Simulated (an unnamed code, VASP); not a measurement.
# One calculation of Sr, two programs

INCAR

```
SYSTEM = Sr
PREC     = Accurate       ! precision mode
ENCUT    = 520            ! plane-wave cutoff, eV
EDIFF    = 1E-6           ! SCF threshold, eV
ISMEAR   = -1             ! smearing method
SIGMA    = 0.1            ! smearing width, eV
LREAL    = .FALSE.        ! projectors in reciprocal space
LASPH    = .TRUE.         ! aspherical terms in the spheres
NELM     = 60             ! most SCF steps
ALGO     = Normal         ! electronic algorithm
ISIF     = 2              ! what is computed and relaxed
LWAVE    = .FALSE.        ! write WAVECAR
LCHARG   = .TRUE.         ! write CHGCAR
LELF     = .TRUE.         ! ELF
LVHAR    = .TRUE.       
NBANDS   = 11             ! bands
```

Contents of KPOINTS:

```
Automatic mesh
0
G
  11 11 11
  0 0 0
```

POSCAR

```
Sr
1.0
   -2.2558561818      2.2558561818      2.2558561818
    2.2558561818     -2.2558561818      2.2558561818
    2.2558561818      2.2558561818     -2.2558561818
Sr
1
Direct
    0.0000000000      0.0000000000      0.0000000000
```

Input for the unnamed code:

```yaml
crystal:
  lattice:
    - [-2.2558561818, 2.2558561818, 2.2558561818]
    - [2.2558561818, -2.2558561818, 2.2558561818]
    - [2.2558561818, 2.2558561818, -2.2558561818]
  atoms:
    - { symbol: Sr, position: [0.0, 0.0, 0.0] }
hamiltonian:
  xc: lda
  pseudopotentials:
    kind: paw
    paw:
      Sr: "pseudopotentials/Sr.paw"
basis:
  ecutwfc: 420
  fft_grid_basis: typed
kpoints:
  mp_grid: { grid: [11, 11, 11], shift: [0, 0, 0] }
magnetization:
  spin_polarized: false
scf:
  occupations: { method: fermi_dirac, width: 0.1 }
  lower_state_search: "off"
output:
  stress: true
```

Alike in both runs: task single point; functional LDA; k mesh 11 × 11 × 11; occupations fermi-dirac, width 0.1 eV; no spin polarisation.

```csv
,VASP,unnamed code
version,VASP 6.6.1,unnamed code
potentials or method,"VASP PAW LDA potentials, release 64 (Sr_sv), cutoff 520 eV","plane waves (420 eV) with PAW, scalar-relativistic"
valence electrons in the cell,10,10
```

```csv
,VASP,unnamed code,unnamed code less VASP
pressure (GPa),0.6,0.6,0.00
```

LDA's correlation is that of Perdew and Zunger in VASP and of Perdew and Wang (1992) in the unnamed code.
